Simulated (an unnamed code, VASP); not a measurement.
# BaZrO3 in VASP and in the unnamed code

```
CELL_PARAMETERS angstrom
4.24741 0.00000 0.00000
0.00000 4.24741 0.00000
0.00000 0.00000 4.24741
ATOMIC_POSITIONS crystal
Ba 0.00000 0.00000 0.00000
Zr 0.50000 0.50000 0.50000
O 0.50000 0.50000 0.00000
O 0.50000 0.00000 0.50000
O 0.00000 0.50000 0.50000
```

Change from the starting cell: hydrostatic strain +1.0%.

Alike in both runs: task single point; functional PBE; k mesh 6 × 6 × 6; occupations fermi-dirac, width 0.02 eV; no spin polarisation.

```csv
,VASP,unnamed code
version,VASP 6.6.1,unnamed code
potentials or method,"VASP PAW PBE potentials, release 64 (Ba_sv, Zr_sv, O)","plane waves, PAW"
plane-wave cutoff (eV),520,420
valence electrons in the cell,40,40
```

The unnamed code gave:

| Item | Value |
| --- | --- |
| gap on the k mesh at the Fermi level (eV) | 3.14 |
| pressure (GPa) | -2.1 |

Task: Estimate VASP's values.

Result: gap on the k mesh at the Fermi level (eV): 3.10; pressure (GPa): -1.2.

With one functional, cell and mesh, what is left measures potentials, basis and numerics.

Spin-orbit coupling is off throughout.

Run times:

|  | VASP | unnamed code |
| --- | --- | --- |
| wall time | not given | 1.2 s |
| run on | 1 core | 2 threads |
| processor | AMD EPYC 9R45 (Zen 5) | AMD EPYC 7R13 (Zen 3) |
| launch command | `mpirun -np 1 vasp_std > vasp.out` | `dft run input.yaml --threads 2 --pin off --max-ram 20275MiB --backend cpu --events-out ev --progress --plain --runs-dir out` |

Each run was timed once on a shared host, so it is rough. A time includes anything else that the run computed. The unnamed code was a development build. These times show the scale of the cost.
